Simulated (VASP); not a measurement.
# MnAs (P1) in VASP: a series of runs, part 2 of 2

VASP 6.6.1. Earlier steps stand in the parts before.

## 3. Single point, r2SCAN, collinear spin, ferromagnetic start

This run uses another cell than the first one, of 17.03 Å³/atom.

File POSCAR:

```
MnAs
1.0
    3.6723200000      0.0349800000     -0.0001400000
   -1.8058700000      3.2035000000     -0.0108600000
   -0.0002100000     -0.0193600000      5.7583500000
Mn As
2 2
Direct
    0.9764200000      0.9787700000      0.9745100000
    0.0147000000      0.9619200000      0.4785300000
    0.2995700000      0.6308200000      0.2759100000
    0.6538200000      0.2972400000      0.7275000000
```

File INCAR.step1:

```
SYSTEM = MnAs
  ALGO = Normal
  EDIFF = 1E-4
  ENCUT = 520
  GGA = PE
  ISMEAR = -1
  ISPIN = 2
  LASPH = .True.
  LCHARG = .False.
  LMAXMIX = 4
  LREAL = .False.
  LWAVE = .True.
  MAGMOM = 4 4 0 0
  NBANDS = 30
  NELM = 150
  PREC = Accurate
  SIGMA = 0.05
```

File INCAR.step2:

```
SYSTEM = MnAs
  ALGO = Normal
  EDIFF = 1E-6
  ENCUT = 520
  ISIF = 2
  ISMEAR = -1
  ISPIN = 2
  ISTART = 1
  LASPH = .True.
  LCHARG = .True.
  LELF = .True.
  LMAXMIX = 4
  LMIXTAU = .True.
  LORBIT = 11
  LREAL = .False.
  LVHAR = .True.
  LWAVE = .False.
  MAGMOM = 4 4 0 0
  METAGGA = R2SCAN
  NBANDS = 30
  NELM = 150
  PREC = Accurate
  SIGMA = 0.05
```

File KPOINTS:

```
k-points
0
Gamma
  5 5 3
  0 0 0
```

Potentials or basis: VASP PAW PBE potentials, release 64 (Mn_pv, As).

Run with:

```
$ cat potpaw_PBE.64/Mn_pv/POTCAR potpaw_PBE.64/As/POTCAR > POTCAR
$ cp INCAR.step1 INCAR
$ mpirun -np 1 vasp_std > vasp.out
$ cp INCAR.step2 INCAR
$ mpirun -np 1 vasp_std > vasp.out
```

OUTCAR:

```text
SYSTEM = MnAs
   EDIFF = 1E-6
   ENCUT = 520
   ISIF = 2
   ISMEAR = -1
   ISPIN = 2
   ISTART = 1
   LASPH = .True.
   LORBIT = 11
   LREAL = .False.
   METAGGA = R2SCAN
   NELM = 150
   PREC = Accurate

 ion  position               nearest neighbor table
   1  0.976  0.979  0.975-   4 2.48   4 2.61   4 2.61   3 2.72   3 2.75   3 2.79   2 2.86   2 2.91

   2  0.015  0.962  0.479-   3 2.27   3 2.46   4 2.50   3 2.58   4 2.59   4 2.62   1 2.86   1 2.91

   3  0.300  0.631  0.276-   2 2.27   2 2.46   2 2.58   1 2.72   1 2.75   1 2.79
   4  0.654  0.297  0.727-   1 2.48   2 2.50   2 2.59   1 2.61   1 2.61   2 2.62

  LATTYP: Found a triclinic cell.
 ALAT       =     3.7378482196
 B/A-ratio  =     0.9825135695
 C/A-ratio  =     1.5405608281
 COS(alpha) =     0.0001066112
 COS(beta)  =     0.0058739552
 COS(gamma) =     0.5075679316

  Lattice vectors:

 A1 = (   1.8664500000,   3.2384800000,  -0.0110000000)
 A2 = (   3.6723200000,   0.0349800000,  -0.0001400000)
 A3 = (   0.0002100000,   0.0193600000,  -5.7583500000)

Analysis of symmetry for initial positions (statically):
=====================================================================
 Subroutine PRICEL returns:
 Original cell was already a primitive cell.

 Routine SETGRP: Setting up the symmetry group for a
 triclinic supercell.

 Subroutine GETGRP returns: Found  1 space group operations
 (whereof  1 operations were pure point group operations)
 out of a pool of  2 trial point group operations.

The static configuration has the point symmetry C_1 .

Analysis of symmetry for dynamics (positions and initial velocities):
=====================================================================
 Subroutine PRICEL returns:
 Original cell was already a primitive cell.

 Routine SETGRP: Setting up the symmetry group for a
 triclinic supercell.

 Subroutine GETGRP returns: Found  1 space group operations
 (whereof  1 operations were pure point group operations)
 out of a pool of  2 trial point group operations.

The dynamic configuration has the point symmetry C_1 .

Analysis of structural, dynamic, and magnetic symmetry:
=====================================================================
 Subroutine PRICEL returns:
 Original cell was already a primitive cell.

 Routine SETGRP: Setting up the symmetry group for a
 triclinic supercell.

 Subroutine GETGRP returns: Found  1 space group operations
 (whereof  1 operations were pure point group operations)
 out of a pool of  2 trial point group operations.

The overall configuration has the point symmetry C_1 .

 Subroutine INISYM returns: Found  1 space group operations
 (whereof  1 operations are pure point group operations),
 and found     1 'primitive' translations

----------------------------------------------------------------------------------------

                                     Primitive cell

  volume of cell :      68.1058

  direct lattice vectors                    reciprocal lattice vectors
     3.672320000  0.034980000 -0.000140000     0.270853058  0.152686466  0.000523221
    -1.805870000  3.203500000 -0.010860000    -0.002957522  0.310494907  0.001043799
    -0.000210000 -0.019360000  5.758350000     0.000001007  0.000589292  0.173662839

  length of vectors
     3.672486597  3.677457905  5.758382549     0.310925730  0.310510747  0.173663839

  position of ions in fractional coordinates (direct lattice)
[... 76 lines left out ...]
   ICHARG =      0    charge: 1-file 2-atom 10-const
   ISPIN  =      2    spin polarized calculation?
   LNONCOLLINEAR =      F non collinear calculations
   LSORBIT =      F    spin-orbit coupling
   LASPH  =      T    aspherical Exc in radial PAW
   ENCUT  =  520.0 eV  38.22 Ry    6.18 a.u.   6.83  6.84 10.71*2*pi/ulx,y,z
   NELM   =    150;   NELMIN=  2; NELMDL=  0     # of ELM steps
   EDIFF  = 0.1E-05   stopping-criterion for ELM
   LREAL  =      F    real-space projection
[... 7 lines left out ...]
   TEBEG  =    0.0;   TEEND  =   0.0 temperature during run
   PSTRESS=    0.0 pullay stress
   NELECT =      36.0000    total number of electrons
   NUPDOWN=      -1.0000    fix difference up-down
   EMIN   =  10.00;   EMAX   =-10.00  energy-range for DOS
   EFERMI =   0.00;   METHOD = LEGACY
   ISMEAR =    -1;   SIGMA  =   0.05  broadening in eV -4-tet -1-fermi 0-gaus
   EFERMI_NEDOS =   21; number of points for ismear=-14 and -15
   IALGO  =     38    algorithm
   IMIX   =      4    mixing-type and parameters
     AMIX     =   0.40;   BMIX     =  1.00
     AMIX_MAG =   1.60;   BMIX_MAG =  1.00
  volume/ion in A,a.u.               =      17.03       114.90
  Fermi-wavevector in a.u.,A,eV,Ry     =   1.323674  2.501381 23.838935  1.752112
  Thomas-Fermi vector in A             =   2.453265
   LORBIT       =     11    0 simple, 1 ext, 2 COOP (PROOUT), +10 PAW based schemes
   METAGGA = R2SCAN    functional components
   LHFCALC =     F    Hartree Fock is set to
   AEXX    =    0.0000 exact exchange contribution
   IVDW    =     0    specifies the selected vdW correction
   LEPSILON=     F    determine dielectric tensor
   LRPA    =     F    only Hartree local field effects (RPA)
 spin polarized calculation
  energy-cutoff  :      520.00
  volume of cell :       68.11
 maximum number of plane-waves:      1851
   NGX = 13   NGY = 13   NGZ = 21

 number of electron      35.9999996 magnetization       7.1901890

 Free energy of the ion-electron system (eV)
  ---------------------------------------------------
  ext. energy  EPLUGINS =         0.00000000
  ---------------------------------------------------
  free energy    TOTEN  =       -60.48951597 eV

  energy without entropy =      -60.48318205  energy(sigma->0) =      -60.48634901

 E-fermi :   6.9144     XC(G=0): -11.7766

 val. band max:        6.8022446604   @ k =  -0.2000   0.4000  -0.0000
 cond. band min:       6.9719971521   @ k =   0.4000   0.2000  -0.0000
 fundamental gap:      0.1697524917
 Fermi energy:         6.9143553003

 spin component 1

 k-point     1 :       0.0000    0.0000    0.0000
  band No.  band energies     occupation
      1     -45.9810      1.00000
      2     -45.9584      1.00000
      3     -45.8463      1.00000
      4     -45.8191      1.00000
      5     -45.8045      1.00000
      6     -45.6422      1.00000
[... 781 lines left out ...]
     29      15.5713      0.00000
     30      17.2441      0.00000

 [... further k-points ...]

 spin component 2

 k-point     1 :       0.0000    0.0000    0.0000
  band No.  band energies     occupation
      1     -41.0219      1.00000
      2     -40.9253      1.00000
      3     -40.9020      1.00000
      4     -40.5368      1.00000
      5     -40.5078      1.00000
      6     -40.4902      1.00000
[... 781 lines left out ...]
     29      16.5386      0.00000
     30      18.2915      0.00000

 [... further k-points ...]

------------------------ aborting loop because EDIFF is reached ----------------------------------------

  FORCE on cell =-STRESS in cart. coord.  units (eV):
  Direction    XX          YY          ZZ          XY          YZ          ZX
  --------------------------------------------------------------------------------------
  -------------------------------------------------------------------------------------
  Total        2.7102035      1.4851382      1.1341240     -1.5647866      0.5145667     -0.7987538
  in kB       63.7570759     34.9376243     26.6800740    -36.8113376     12.1050930    -18.7905482
  external PRESSURE =      41.7915914 kB  Pullay stress =       0.0000000 kB

 VOLUME and BASIS-vectors are now :
 -----------------------------------------------------------------------------
  energy-cutoff  :      520.00
  volume of cell :       68.11
      direct lattice vectors                 reciprocal lattice vectors
     3.672320000  0.034980000 -0.000140000     0.270853058  0.152686466  0.000523221
    -1.805870000  3.203500000 -0.010860000    -0.002957522  0.310494907  0.001043799
    -0.000210000 -0.019360000  5.758350000     0.000001007  0.000589292  0.173662839

 POSITION                                       TOTAL-FORCE (eV/Angst)
 -----------------------------------------------------------------------------------
      1.81799      3.15078      5.60080         0.234572     -0.264355      0.705017
     -1.68322      3.07276      2.74509        -1.619678      0.366896      1.169987
     -0.03912      2.02597      1.58189         1.439742     -0.370112     -2.034260
      1.86411      0.96099      4.18588        -0.054636      0.267571      0.159256
 -----------------------------------------------------------------------------------
    total drift:                               -0.019618     -0.021501     -0.000776

  FREE ENERGIE OF THE ION-ELECTRON SYSTEM (eV)
  ---------------------------------------------------
  free  energy   TOTEN  =       -60.4895159675 eV

  energy  without entropy=      -60.4831820521  energy(sigma->0) =      -60.48634901

 total charge

# of ion       s       p       d       tot
------------------------------------------
    1        0.279   6.213   4.968  11.460
    2        0.337   6.304   5.040  11.681
    3        1.238   1.603   0.051   2.892
    4        1.234   1.593   0.047   2.874
--------------------------------------------------
tot          3.088  15.713  10.107  28.908

 magnetization (x)

# of ion       s       p       d       tot
------------------------------------------
    1        0.044   0.027   3.829   3.900
    2        0.042   0.041   3.390   3.473
    3        0.018  -0.183   0.011  -0.154
    4        0.020  -0.186   0.009  -0.157
--------------------------------------------------
tot          0.124  -0.301   7.239   7.062
```

Run time: 9.4 min. Hardware: 1 thread of Intel Xeon Platinum 8375C at 2.90GHz (Ice Lake), shared host; peak memory 0.3 GiB.

Results:

- Free energy: -60.4895 eV
- Pressure: 4.2 GPa
- Largest force: 2.520 eV/Å
- Net moment: 7.19 μB per cell
- Site moments: Mn +3.90, +3.47; As -0.15, -0.16 μB
- Valence electrons inside the program's atomic spheres: Mn 11.46, 11.68; As 2.89, 2.87

Forces on the atoms (eV/Å):
```
Mn   0.235 -0.264  0.705
Mn  -1.620  0.367  1.170
As   1.440 -0.370 -2.034
As  -0.055  0.268  0.159
```

Stress tensor (GPa, compression positive):
```
 6.38 -3.68 -1.88
-3.68  3.49  1.21
-1.88  1.21  2.67
```

Levels at points of the mesh, in eV from the Fermi level:
Spin up:
| k point | band 19 | band 20 | band 21 | band 22 | band 23 | band 24 | band 25 | band 26 |
| --- | --- | --- | --- | --- | --- | --- | --- | --- |
| (0.00, 0.00, 0.00) | -1.64 | 0.55 | 0.70 | 1.31 | 2.42 | 2.70 | 4.19 | 5.14 |
Spin down:
```
           k point  band 10  band 11  band 12  band 13  band 14  band 15  band 16  band 17  band 18  band 19
(0.00, 0.00, 0.00)    -3.13    -3.05    -0.91    -0.34    -0.29     0.35     0.49     0.97     1.06     1.38
```

Caveat: the k points lie up to 0.39 Å⁻¹ apart; the PAW data sets were made with another functional, which shifts forces and pressure a little; the run started ferromagnetic, and an antiferromagnetic order may lie lower in energy.
